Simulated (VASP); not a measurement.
Set up this calculation in VASP 6.6.1, as the native input.

| Property | Result |
| --- | --- |
| Task | single point |
| Functional | PBE |
| Potentials or basis | VASP PAW PBE potentials, release 64 (Sn_d, O, S) |
| Cutoff | 520 eV |
| k mesh | 6 × 6 × 1 |
| Occupations | gaussian, width 0.01 eV |
| Spin | no spin polarisation |
| Dipole correction | yes |
| Further INCAR settings | ALGO = Normal; EDIFF = 1e-06; NBANDS = 20 |

The structure of SnSO lies in POSCAR:

```
SnSO
1.0
    3.4272658752      0.0000000000      0.0000000000
   -1.7136329376      2.9680993135      0.0000000000
    0.0000000000      0.0000000000     29.1107887816
Sn O S
1 1 1
Direct
    0.0000000000      0.0000000000      0.3160354285
    0.3333333333      0.6666666667      0.3476726641
    0.6666666667      0.3333333333      0.2637830929
```

The input as run:

INCAR

```
  ALGO = Normal
  DIPOL = 0.5 0.5 0.309
  EDIFF = 1E-6
  ENCUT = 520
  GGA = PE
  IDIPOL = 3
  ISIF = 2
  ISMEAR = 0
  LASPH = T
  LCHARG = F
  LDIPOL = T
  LREAL = F
  LWAVE = F
  NBANDS = 20
  NELM = 60
  PREC = Accurate
  SIGMA = 0.01
```

KPOINTS

```
k-points
0
Gamma
  6 6 1
```

Potentials or basis: VASP PAW PBE potentials, release 64 (Sn_d, O, S).

Command:

```bash
$ cat potpaw_PBE.64/Sn_d/POTCAR potpaw_PBE.64/O/POTCAR potpaw_PBE.64/S/POTCAR > POTCAR
$ mpirun -np 1 vasp_std > vasp.out
```

Results of the run:

```
Largest force          : 0.428 eV/Å
Band gap on the k mesh : 0.88 eV, direct
```

Caveat: spin-orbit coupling is left out, which moves the levels of the heavy elements.

Run time: 110 s on 1 thread of Oxide Virtual Turin-like Processor, with other jobs on the host, peak memory 0.38 GiB.
